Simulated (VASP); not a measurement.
# Na4TiO3 (P6/mmm) in VASP: relaxation of cell and atoms with PBE

Aim: the relaxation of cell and atoms of Na4TiO3 with PBE.

All numbers are computed with VASP 6.6.1; they aren't measurements. Logs are shortened: lines on timing, memory, paths and dates and some standing lists are left out, and cuts for length are marked.

## Step 1: The cell of the first run

The structure is hexagonal, space group P6/mmm (No. 191). The conventional cell has a = 5.657 Å, b = 5.657 Å, c = 4.807 Å, α = 90.00°, β = 90.00°, γ = 120.00°. Na (site symmetry -6m2) has 5 Na at 2.40 to 3.27 Å and 6 O at 2.91 Å within 3.3 Å. Na (site symmetry -6m2) has 3 O at 1.63 Å within 2.2 Å. Ti (site symmetry 6/mmm) has 6 O at 2.83 Å and 6 Na at 3.27 Å within 3.7 Å. O (site symmetry mmm) has 2 Na at 1.63 Å within 2.2 Å.

The cell was generated, and may not be a known phase.

## Step 2: Relaxation of cell and atoms, PBE, collinear spin

The input, INCAR:

```
PREC = Accurate
ENCUT = 600
EDIFF = 1E-6
ISMEAR = 0
SIGMA = 0.15
LREAL = F
LASPH = T
NELM = 150
ALGO = Normal
ISIF = 3
LWAVE = F
LCHARG = F
ISPIN = 2
MAGMOM = 0 0 0 0 1 0 0 0
LORBIT = 11
LMAXMIX = 4
GGA = PE
IBRION = 2
NSW = 36
EDIFFG = -0.08
```

The input, KPOINTS:

```
Automatic mesh
0
Gamma
  3 3 3
```

The input, POSCAR:

```
Na4TiO3
1.0
    5.6567345100      0.0000000000      0.0000000000
   -2.8283672500      4.8988757800      0.0000000000
    0.0000000000      0.0000000000      4.8072332300
Na Ti O
4 1 3
Direct
    0.3333333300      0.6666666700      0.5000000000
    0.6666666700      0.3333333300      0.5000000000
    0.3333333300      0.6666666700      0.0000000000
    0.6666666700      0.3333333300      0.0000000000
    0.0000000000      0.0000000000      0.0000000000
    0.5000000000      0.0000000000      0.0000000000
    0.0000000000      0.5000000000      0.0000000000
    0.5000000000      0.5000000000      0.0000000000
```

Potentials or basis: VASP PAW PBE potentials, release 64 (Na_pv, Ti_sv, O).

On the command line:

```
> cat potpaw_PBE.64/Na_pv/POTCAR potpaw_PBE.64/Ti_sv/POTCAR potpaw_PBE.64/O/POTCAR > POTCAR
> mpirun -np 1 vasp_std > vasp.out
```

OUTCAR:

```text
PREC = Accurate
   ENCUT = 600
   EDIFF = 1E-6
   ISMEAR = 0
   LREAL = F
   LASPH = T
   NELM = 150
   ISIF = 3
   ISPIN = 2
   LORBIT = 11
   GGA = PE
   IBRION = 2
   NSW = 36
   EDIFFG = -0.08

 ion  position               nearest neighbor table
   1  0.333  0.667  0.500-   3 2.40   3 2.40
   2  0.667  0.333  0.500-   4 2.40   4 2.40
   3  0.333  0.667  0.000-   6 1.63   7 1.63   8 1.63   1 2.40   1 2.40
   4  0.667  0.333  0.000-   6 1.63   7 1.63   8 1.63   2 2.40   2 2.40
   5  0.000  0.000  0.000-
   6  0.500  0.000  0.000-   3 1.63   4 1.63
   7  0.000  0.500  0.000-   3 1.63   4 1.63
   8  0.500  0.500  0.000-   3 1.63   4 1.63

  LATTYP: Found a hexagonal cell.
 ALAT       =     5.6567345100
 C/A-ratio  =     0.8498247923

  Lattice vectors:

 A1 = (   5.6567345100,   0.0000000000,   0.0000000000)
 A2 = (  -2.8283672500,   4.8988757800,   0.0000000000)
 A3 = (   0.0000000000,   0.0000000000,   4.8072332300)

Analysis of symmetry for initial positions (statically):
=====================================================================
 Subroutine PRICEL returns:
 Original cell was already a primitive cell.

 Routine SETGRP: Setting up the symmetry group for a
 hexagonal supercell.

 Subroutine GETGRP returns: Found 24 space group operations
 (whereof 24 operations were pure point group operations)
 out of a pool of 24 trial point group operations.

The static configuration has the point symmetry D_6h.

Analysis of symmetry for dynamics (positions and initial velocities):
=====================================================================
 Subroutine PRICEL returns:
 Original cell was already a primitive cell.

 Routine SETGRP: Setting up the symmetry group for a
 hexagonal supercell.

 Subroutine GETGRP returns: Found 24 space group operations
 (whereof 24 operations were pure point group operations)
 out of a pool of 24 trial point group operations.

The dynamic configuration has the point symmetry D_6h.

Analysis of structural, dynamic, and magnetic symmetry:
=====================================================================
 Subroutine PRICEL returns:
 Original cell was already a primitive cell.

 Routine SETGRP: Setting up the symmetry group for a
 hexagonal supercell.

 Subroutine GETGRP returns: Found 24 space group operations
 (whereof 24 operations were pure point group operations)
 out of a pool of 24 trial point group operations.

The overall configuration has the point symmetry D_6h.

 Subroutine INISYM returns: Found 24 space group operations
 (whereof 24 operations are pure point group operations),
 and found     1 'primitive' translations

----------------------------------------------------------------------------------------

                                     Primitive cell

  volume of cell :     133.2163

  direct lattice vectors                    reciprocal lattice vectors
     5.656734510  0.000000000  0.000000000     0.176780437  0.102064233  0.000000000
    -2.828367250  4.898875780  0.000000000     0.000000000  0.204128466  0.000000000
     0.000000000  0.000000000  4.807233230     0.000000000  0.000000000  0.208019863

  length of vectors
     5.656734510  5.656734500  4.807233230     0.204128466  0.204128466  0.208019863

  position of ions in fractional coordinates (direct lattice)
     0.333333330  0.666666670  0.500000000
     0.666666670  0.333333330  0.500000000
     0.333333330  0.666666670  0.000000000
     0.666666670  0.333333330  0.000000000
     0.000000000  0.000000000  0.000000000
     0.500000000  0.000000000  0.000000000
     0.000000000  0.500000000  0.000000000
     0.500000000  0.500000000  0.000000000

  ion indices of the primitive-cell ions
   primitive index   ion index
                 1           1
                 2           2
                 3           3
                 4           4
                 5           5
                 6           6
                 7           7
                 8           8

----------------------------------------------------------------------------------------

 KPOINTS: Automatic mesh

Automatic generation of k-mesh.
 Grid dimensions read from file:
 generate k-points for:    3    3    3

 Generating k-lattice:

  Cartesian coordinates                     Fractional coordinates (reciprocal lattice)
     0.058926812  0.034021411  0.000000000     0.333333333  0.000000000  0.000000000
     0.000000000  0.068042822  0.000000000     0.000000000  0.333333333  0.000000000
     0.000000000  0.000000000  0.069339954     0.000000000  0.000000000  0.333333333

  Length of vectors
     0.068042822  0.068042822  0.069339954

  Shift w.r.t. Gamma in fractional coordinates (k-lattice)
     0.000000000  0.000000000  0.000000000

 Subroutine IBZKPT returns following result:
 ===========================================

 Found      6 irreducible k-points:

 Following reciprocal coordinates:
            Coordinates               Weight
  0.000000  0.000000  0.000000      1.000000
  0.333333  0.000000  0.000000      6.000000
  0.333333  0.333333  0.000000      2.000000
  0.000000  0.000000  0.333333      2.000000
  0.333333  0.000000  0.333333     12.000000
  0.333333  0.333333  0.333333      4.000000
   k-points           NKPTS =      6   k-points in BZ     NKDIM =      6   number of bands    NBANDS=     35
   number of dos      NEDOS =    301   number of ions     NIONS =      8
   total plane-waves  NPLWV =  92160
   dimension x,y,z NGX =    48 NGY =   48 NGZ =   40
   dimension x,y,z NGXF=    96 NGYF=   96 NGZF=   80
   ions per type =               4   1   3
   NGX,Y,Z   is equivalent  to a cutoff of  14.11, 14.11, 13.83 a.u.
   NGXF,Y,Z  is equivalent  to a cutoff of  28.21, 28.21, 27.67 a.u.
 SYSTEM =  unknown system
   PREC   = accura    normal or accurate (medium, high low for compatibility)
   ISTART =      0    job   : 0-new  1-cont  2-samecut
   ICHARG =      2    charge: 1-file 2-atom 10-const
   ISPIN  =      2    spin polarized calculation?
   LNONCOLLINEAR =      F non collinear calculations
   LSORBIT =      F    spin-orbit coupling
   LASPH  =      T    aspherical Exc in radial PAW
   ENCUT  =  600.0 eV  44.10 Ry    6.64 a.u.  11.30 11.30  9.60*2*pi/ulx,y,z
   NELM   =    150;   NELMIN=  2; NELMDL= -5     # of ELM steps
   EDIFF  = 0.1E-05   stopping-criterion for ELM
   LREAL  =      F    real-space projection
   EDIFFG = -.8E-01   stopping-criterion for IOM
   NSW    =     36    number of steps for IOM
   IBRION =      2    ionic relax: 0-MD 1-quasi-New 2-CG
   NFREE  =      1    steps in history (QN), initial steepest desc. (CG)
   ISIF   =      3    stress and relaxation
   ISYM   =      2    0-nonsym 1-usesym 2-fastsym
   POTIM  = 0.5000    time-step for ionic-motion
   TEBEG  =    0.0;   TEEND  =   0.0 temperature during run
   PSTRESS=    0.0 pullay stress
   NELECT =      58.0000    total number of electrons
   NUPDOWN=      -1.0000    fix difference up-down
   EMIN   =  10.00;   EMAX   =-10.00  energy-range for DOS
   EFERMI =   0.00;   METHOD = LEGACY
   ISMEAR =     0;   SIGMA  =   0.15  broadening in eV -4-tet -1-fermi 0-gaus
   EFERMI_NEDOS =   21; number of points for ismear=-14 and -15
   IALGO  =     38    algorithm
   IMIX   =      4    mixing-type and parameters
     AMIX     =   0.40;   BMIX     =  1.00
     AMIX_MAG =   1.60;   BMIX_MAG =  1.00
  volume/ion in A,a.u.               =      16.65       112.37
  Fermi-wavevector in a.u.,A,eV,Ry     =   1.240790  2.344753 20.946990  1.539560
  Thomas-Fermi vector in A             =   2.375216
   LORBIT       =     11    0 simple, 1 ext, 2 COOP (PROOUT), +10 PAW based schemes
   GGA     = PE    functional components
   LHFCALC =     F    Hartree Fock is set to
   AEXX    =    0.0000 exact exchange contribution
   IVDW    =     0    specifies the selected vdW correction
   LEPSILON=     F    determine dielectric tensor
   LRPA    =     F    only Hartree local field effects (RPA)
 conjugate gradient relaxation of ions
 spin polarized calculation
 Gauss-broadening in eV      SIGMA  =   0.15
  energy-cutoff  :      600.00
  volume of cell :      133.22
 maximum number of plane-waves:      4483
 NGX is ok and might be reduce to    48

--------------------------------------- Ionic step        1  -------------------------------------------

 number of electron      58.0000026 magnetization       0.0413852

 number of electron      58.0000024 magnetization      -2.2340082

 Free energy of the ion-electron system (eV)
  ---------------------------------------------------
  ext. energy  EPLUGINS =         0.00000000
  ---------------------------------------------------
  free energy    TOTEN  =       -19.80134094 eV

  energy without entropy =      -19.65878081  energy(sigma->0) =      -19.73006088

------------------------ aborting loop because EDIFF is reached ----------------------------------------

  FORCE on cell =-STRESS in cart. coord.  units (eV):
  Direction    XX          YY          ZZ          XY          YZ          ZX
  --------------------------------------------------------------------------------------
  -------------------------------------------------------------------------------------
  Total       43.6732246     43.6732245     -0.9332860      0.0000000      0.0000000      0.0000000
  in kB      525.2528592    525.2528575    -11.2245230      0.0000005      0.0000000      0.0000000
  external PRESSURE =     346.4270646 kB  Pullay stress =       0.0000000 kB
[... 161 lines left out ...]
--------------------------------------- Ionic step        5  -------------------------------------------

 number of electron      58.0000014 magnetization       0.0001063

 number of electron      58.0000014 magnetization      -0.0001144

 E-fermi :  -0.0139     XC(G=0):  -7.2498

 val. band max:       -0.2387059867   @ k =   0.0000   0.0000   0.3333
 cond. band min:      -0.0067908838   @ k =   0.3333   0.3333   0.3333
 fundamental gap:      0.2319151029
 Fermi energy:        -0.0138808390

 spin component 1

 k-point     1 :       0.0000    0.0000    0.0000
  band No.  band energies     occupation
      1     -58.3494      1.00000
      2     -34.6730      1.00000
      3     -34.6730      1.00000
      4     -34.4499      1.00000
      5     -24.9918      1.00000
      6     -24.9900      1.00000
[... 217 lines left out ...]
     34       1.4114      0.00000
     35       2.8994      0.00000
 Fermi energy:        -0.0138808390

 spin component 2

 k-point     1 :       0.0000    0.0000    0.0000
  band No.  band energies     occupation
      1     -58.3489      1.00000
      2     -34.6727      1.00000
      3     -34.6727      1.00000
      4     -34.4490      1.00000
      5     -24.9917      1.00000
      6     -24.9899      1.00000
[... 302 lines left out ...]
--------------------------------------- Ionic step        7  -------------------------------------------

 number of electron      57.9999996 magnetization      -0.0000867

 number of electron      57.9999996 magnetization       0.0000562

 Free energy of the ion-electron system (eV)
  ---------------------------------------------------
  ext. energy  EPLUGINS =         0.00000000
  ---------------------------------------------------
  free energy    TOTEN  =       -26.33121357 eV

  energy without entropy =      -26.15224076  energy(sigma->0) =      -26.24172717

 E-fermi :   0.0359     XC(G=0):  -7.3188

 val. band max:       -0.1992715129   @ k =   0.0000   0.0000   0.3333
 cond. band min:       0.0500735905   @ k =   0.3333   0.3333   0.3333
 fundamental gap:      0.2493451034
 Fermi energy:         0.0359083317

 spin component 1

 k-point     1 :       0.0000    0.0000    0.0000
  band No.  band energies     occupation
      1     -58.2993      1.00000
      2     -34.6216      1.00000
      3     -34.6216      1.00000
      4     -34.4019      1.00000
      5     -24.9228      1.00000
      6     -24.9209      1.00000
[... 217 lines left out ...]
     34       1.4650      0.00000
     35       3.0417      0.00000
 Fermi energy:         0.0359083317

 spin component 2

 k-point     1 :       0.0000    0.0000    0.0000
  band No.  band energies     occupation
      1     -58.2995      1.00000
      2     -34.6217      1.00000
      3     -34.6217      1.00000
      4     -34.4021      1.00000
      5     -24.9228      1.00000
      6     -24.9209      1.00000
[... 252 lines left out ...]
  FREE ENERGIE OF THE ION-ELECTRON SYSTEM (eV)
  ---------------------------------------------------
  free  energy   TOTEN  =       -26.3312135700 eV

  energy  without entropy=      -26.1522407638  energy(sigma->0) =      -26.24172717

 reached required accuracy - stopping structural energy minimisation

 total charge

# of ion       s       p       d       tot
------------------------------------------
    1        0.040   5.963   0.000   6.003
    2        0.040   5.963   0.000   6.003
    3        0.143   6.088   0.000   6.232
    4        0.143   6.088   0.000   6.232
    5        2.110   5.947   1.820   9.877
    6        1.585   3.303   0.000   4.887
    7        1.585   3.303   0.000   4.887
    8        1.585   3.303   0.000   4.887
--------------------------------------------------
tot          7.231  39.957   1.820  49.009

 magnetization (x)

# of ion       s       p       d       tot
------------------------------------------
    1       -0.000  -0.000   0.000  -0.000
    2       -0.000  -0.000   0.000  -0.000
    3       -0.000  -0.000   0.000  -0.000
    4       -0.000  -0.000   0.000  -0.000
    5       -0.000  -0.000  -0.001  -0.001
    6        0.000   0.000   0.000   0.000
    7        0.000   0.000   0.000   0.000
    8        0.000   0.000   0.000   0.000
--------------------------------------------------
tot         -0.000   0.000  -0.001  -0.001
```

Wall time 13 min (1 thread of AMD EPYC 9R45 (Zen 5), shared host); peak memory 0.37 GiB.

What came out:

```yaml
Free_energy: -26.3312 eV
Relaxed_volume: 23.41 Å³/atom
Relaxed_cell: a = 6.787 Å, b = 6.787 Å, c = 4.695 Å, α = 90.00°, β = 90.00°, γ = 120.00°
Space_group_after_relaxing_to_0.1_Å: P6/mmm (No. 191)
Energy_gained_by_relaxing: 816.2 meV/atom
Ionic_steps: 7
Pressure_after_relaxing: 0.1 GPa
Band_gap_on_the_k_mesh: zero (filled and empty bands touch)
Net_moment: 0.00 μB per cell
Valence_electrons_inside_the_program's_atomic_spheres: Na 6.00, 6.23 (each value once); Ti 9.88; O 4.89
```

Step by step:
```csv
step,energy change (eV),largest force (eV/Å),pressure (GPa),volume (Å³)
1,0.0000,0.0000,34.64,133.22
2,-6.1407,0.0000,-3.81,211.43
3,-6.4790,0.0000,1.20,185.57
4,-6.5200,0.0000,-0.44,192.20
5,-6.5201,0.0000,-0.14,190.92
6,-6.5246,0.0000,-0.08,189.86
7,-6.5299,0.0000,0.06,187.26
```

Final structure:
```xyz
8
Lattice="6.7866 0.0000 0.0000 -3.3933 5.8774 0.0000 0.0000 0.0000 4.6946" Properties=species:S:1:pos:R:3 pbc="T T T"
Na    0.0000    3.9183    2.3473
Na    3.3933    1.9591    2.3473
Na    0.0000    3.9183    0.0000
Na    3.3933    1.9591    0.0000
Ti    0.0000    0.0000    0.0000
O     3.3933    0.0000    0.0000
O    -1.6967    2.9387    0.0000
O     1.6967    2.9387    0.0000
```

Levels at points of the mesh, in eV from the Fermi level:
Spin up:
```csv
k point,band 26,band 27,band 28,band 29,band 30,band 31
"(0.00, 0.00, 0.00)",-0.77,-0.38,-0.24,-0.24,0.03,0.03
```
Spin down:
| k point | band 25 | band 26 | band 27 | band 28 | band 29 | band 30 | band 31 | band 32 |
| --- | --- | --- | --- | --- | --- | --- | --- | --- |
| (0.00, 0.00, 0.00) | -0.77 | -0.77 | -0.38 | -0.24 | -0.24 | 0.03 | 0.03 | 0.12 |

Caveat: the k points lie up to 0.45 Å⁻¹ apart in the final cell; the volume moved by over 15 % at a fixed basis, so the end points are rough.

The gap in the log of VASP goes by the Fermi energy; the results here count the filled bands.